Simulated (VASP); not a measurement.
Wanted: the native input for a VASP 6.6.1 run.

```yaml
Task: relaxation of cell and atoms
Functional: r2SCAN
Potentials_or_basis: VASP PAW PBE potentials, release 64 (Mg, Sn_d)
Cutoff: 660 eV
k_mesh: 12 × 12 × 12
Occupations: gaussian, width 0.01 eV
Spin: no spin polarisation
Target_pressure: 15 GPa
Dipole_correction: no
Further_INCAR_settings: ALGO = Normal; EDIFF = 1e-07; IBRION = 2; EDIFFG = -0.002; NSW = 100; ISIF = 3
```

Mg2Sn:

```xyz
3
Lattice="0.0000 3.3808 3.3808 3.3808 0.0000 3.3808 3.3808 3.3808 0.0000" Properties=species:S:1:pos:R:3 pbc="T T T"
Mg    1.6904    1.6904    1.6904
Mg    5.0713    5.0713    5.0713
Sn    0.0000    0.0000    0.0000
```

One way to write it, as run:

POSCAR

```
Mg2Sn
1.0
    0.0000000000      3.3808439150      3.3808439150
    3.3808439150      0.0000000000      3.3808439150
    3.3808439150      3.3808439150      0.0000000000
Mg Sn
2 1
Direct
    0.2500000000      0.2500000000      0.2500000000
    0.7500000000      0.7500000000      0.7500000000
    0.0000000000      0.0000000000      0.0000000000
```

INCAR.step1

```
SYSTEM = Mg2Sn
PREC     = Accurate       ! precision mode
ENCUT    = 660            ! plane-wave cutoff, eV
ISMEAR   = 0              ! smearing method
SIGMA    = 0.01           ! smearing width, eV
LREAL    = .FALSE.        ! projectors in reciprocal space
LASPH    = .TRUE.         ! aspherical terms in the spheres
NELM     = 120            ! most SCF steps
GGA      = PE             ! functional
ALGO     = Normal         ! electronic algorithm
EDIFF    = 1E-5           ! SCF threshold, eV
LWAVE    = .TRUE.         ! write WAVECAR
LCHARG   = .FALSE.        ! write CHGCAR
GGA_COMPAT= .FALSE.      
IBRION   = 2              ! ionic algorithm
ISIF     = 3              ! what is computed and relaxed
EDIFFG   = -0.005         ! ionic threshold
NELMIN   = 4            
NSW      = 100            ! ionic steps
```

INCAR.step2

```
SYSTEM = Mg2Sn
PREC     = Accurate       ! precision mode
ENCUT    = 660            ! plane-wave cutoff, eV
EDIFF    = 1E-7           ! SCF threshold, eV
ISMEAR   = 0              ! smearing method
SIGMA    = 0.01           ! smearing width, eV
LREAL    = .FALSE.        ! projectors in reciprocal space
LASPH    = .TRUE.         ! aspherical terms in the spheres
NELM     = 120            ! most SCF steps
ALGO     = Normal         ! electronic algorithm
ISIF     = 3              ! what is computed and relaxed
LWAVE    = .FALSE.        ! write WAVECAR
LCHARG   = .FALSE.        ! write CHGCAR
METAGGA  = R2SCAN         ! meta-GGA
LMIXTAU  = .TRUE.       
IBRION   = 2              ! ionic algorithm
NSW      = 100            ! ionic steps
EDIFFG   = -0.002         ! ionic threshold
PSTRESS  = 150.0        
ISTART   = 1            
GGA_COMPAT= .FALSE.      
NELMIN   = 4
```

KPOINTS

```
Automatic mesh
0
G
  12 12 12
  0 0 0
```

Potentials or basis: VASP PAW PBE potentials, release 64 (Mg, Sn_d).

The run is started by

```console
$ cat potpaw_PBE.64/Mg/POTCAR potpaw_PBE.64/Sn_d/POTCAR > POTCAR
$ cp INCAR.step1 INCAR
$ mpirun -np 1 vasp_std > vasp.out
$ cp INCAR.step2 INCAR
$ mpirun -np 1 vasp_std > vasp.out
```

Results of the run:

- Relaxed volume: 20.79 Å³/atom
- Relaxed cell: a = 4.451 Å, b = 4.451 Å, c = 4.451 Å, α = 60.00°, β = 60.00°, γ = 60.00°
- Space group after relaxing (to 0.1 Å): Fm-3m (No. 225)
- Energy change on relaxing (the run minimises the enthalpy): +189.9 meV/atom
- Ionic steps: 4
- Pressure after relaxing: 15.0 GPa

Caveat: the cell is relaxed towards a set pressure, so the run minimises the enthalpy, not the energy; the volume moved by over 15 % at a fixed basis, so the end points are rough; the PAW data sets were made with another functional, which shifts forces and pressure a little.

Run time: 10 min on 1 thread of Intel(R) Xeon(R) 6975P-C (Granite Rapids), with other jobs on the host, peak memory 0.35 GiB.
